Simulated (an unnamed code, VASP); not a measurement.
Li4Al2Mo in VASP and in the unnamed code

Contents of INCAR:

```
PREC = Accurate
ENCUT = 600
EDIFF = 1E-6
ISMEAR = 0
SIGMA = 0.1
LREAL = F
LASPH = T
NELM = 80
ALGO = Normal
ISIF = 3
LWAVE = F
LCHARG = F
GGA = PE
IBRION = 2
NSW = 90
EDIFFG = -0.04
```

File KPOINTS:

```
regular mesh
0
Gamma
  4 4 4
```

File POSCAR:

```
Li4Al2Mo
1.0
    5.4742219600      0.0000000000      0.0000000000
    0.0000000000      5.4742219600      0.0000000000
    0.0000000000      0.0000000000      3.8699679700
Li Al Mo
4 2 1
Direct
    0.2296476300      0.5000000000      0.0000000000
    0.7703523700      0.5000000000      0.0000000000
    0.5000000000      0.2296476300      0.0000000000
    0.5000000000      0.7703523700      0.0000000000
    0.0000000000      0.5000000000      0.5000000000
    0.5000000000      0.0000000000      0.5000000000
    0.5000000000      0.5000000000      0.5000000000
```

Input for the unnamed code:

```yaml
crystal:
  lattice:
    - [5.47422196, 0.0, 0.0]
    - [0.0, 5.47422196, 0.0]
    - [0.0, 0.0, 3.86996797]
  atoms:
    - { symbol: Li, position: [0.22964763, 0.5, 0.0] }
    - { symbol: Li, position: [0.77035237, 0.5, 0.0] }
    - { symbol: Li, position: [0.5, 0.22964763, 0.0] }
    - { symbol: Li, position: [0.5, 0.77035237, 0.0] }
    - { symbol: Al, position: [0.0, 0.5, 0.5] }
    - { symbol: Al, position: [0.5, 0.0, 0.5] }
    - { symbol: Mo, position: [0.5, 0.5, 0.5] }
basis:
  ecutwfc: 420
kpoints:
  mp_grid: { grid: [4, 4, 4] }
hamiltonian:
  xc: pbe
scf:
  occupations: { method: gaussian, width: 0.1 }
  lower_state_search: "off"
output:
  forces: true
  stress: true
  eigenvalues: true
relax:
  adjacent_minimum: "off"
  f_tol: 0.04
  max_steps: 70
  cell: { stress_tol: 0.4 }
```

Alike in both runs: task relaxation of cell and atoms; functional PBE; k mesh 4 × 4 × 4; occupations gaussian, width 0.1 eV; no spin polarisation.

|  | VASP | unnamed code |
| --- | --- | --- |
| version | VASP 6.6.1 | unnamed code |
| potentials or method | VASP PAW PBE potentials, release 64 (Li_sv, Al, Mo_sv), cutoff 600 eV | scalar-relativistic, plane waves, PAW |
| valence electrons in the cell | 32 | 32 |

The unnamed code gave:

* gap on the k mesh at the Fermi level, each at its own relaxed structure (eV): none
* relaxed volume (Å³/atom): 20.10
* relaxed length of the cell vector where the two differ most in proportion (Å): 4.900

**Question.** What did VASP give for the same quantities?

**Answer.** gap on the k mesh at the Fermi level, each at its own relaxed structure (eV): none; relaxed volume (Å³/atom): 19.86; relaxed length of the cell vector where the two differ most in proportion (Å): 4.838.

A gap of «none» marks a metal or a gap that the smearing closes.

The k mesh is coarse, so the values compare programs but aren't converged. Noted on VASP's run: the cutoff is under 1.25 times that of the potentials, so the pressure is a little rough; the volume moved by over 15 %.

Time and hardware:

|  | VASP | unnamed code |
| --- | --- | --- |
| wall time | not given | 33 s |
| run on | 1 core | 1 thread |
| processor | AMD EPYC 9R45 (Zen 5) | Intel Xeon at 2.8 GHz (Skylake/Cascade Lake) |
| launch command | `mpirun -np 1 vasp_std > vasp.out` | `dft run input.yaml --threads 1 --pin off --max-ram 2560MiB --backend cpu --events-out ev --progress --plain --runs-dir out` |

Each run was timed once on a shared host, so it is rough. The unnamed code's time covers its whole relaxation, of 10 steps. The unnamed code was a development build.
